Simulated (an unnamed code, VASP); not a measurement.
## One calculation of BaZrO3, two programs

```xyz
5
Lattice="4.1807 0.0000 0.0000 0.0000 4.1807 0.0000 0.0000 0.0000 4.1807" Properties=species:S:1:pos:R:3 pbc="T T T"
Ba    0.0000    0.0000    0.0000
Zr    2.0904    2.0904    2.0904
O     2.0904    2.0904    0.0000
O     0.0000    2.0904    2.0904
O     2.0904    0.0000    2.0904
```

Alike in both runs: functional PBEsol; k mesh 6 × 6 × 6; occupations gaussian, width 0.02 eV; no spin polarisation.

The unnamed code relaxed the structure, and its values are those at the end. VASP's run is a single point on that final structure, the one shown.

|  | VASP | unnamed code |
| --- | --- | --- |
| version | VASP 6.6.1 | unnamed code |
| potentials or method | VASP PAW PBE potentials, release 64 (Ba_sv, Zr_sv, O_h) | scalar-relativistic, plane waves, PAW |
| plane-wave cutoff (eV) | 1340 | 420 |
| valence electrons in the cell | 40 | 40 |

VASP gave:

| Quantity | Value |
| --- | --- |
| gap on the k mesh at the Fermi level (eV) | 3.13 |
| least direct gap on the mesh (eV) | 3.34 |
| pressure (GPa) | 1.0 |

**Question.** What did the unnamed code give for the same quantities?

**Answer.** gap on the k mesh at the Fermi level (eV): 3.18; least direct gap on the mesh (eV): 3.36; pressure (GPa): 0.0.

VASP's potentials were made for PBE, not for PBEsol, and the unnamed code warns of the same on its side.

Neither program's run includes spin-orbit coupling.

Cost of the runs:

|  | unnamed code | VASP |
| --- | --- | --- |
| wall time | 4.9 s | not given |
| run on | 4 threads | 1 core |
| processor | Intel Xeon Platinum 8488C (Sapphire Rapids) | AMD EPYC 7R43 (Zen 3) |
| launch command | `dft run input.yaml --threads 4 --pin off --max-ram 12288MiB --backend cpu --events-out ev --progress --plain --runs-dir out` | `mpirun -np 1 vasp_std > vasp.out` |

Each run was timed once on a shared host, so it is rough. The unnamed code's time covers its whole relaxation, of 7 steps. The unnamed code was a development build. These times show the scale of the cost.
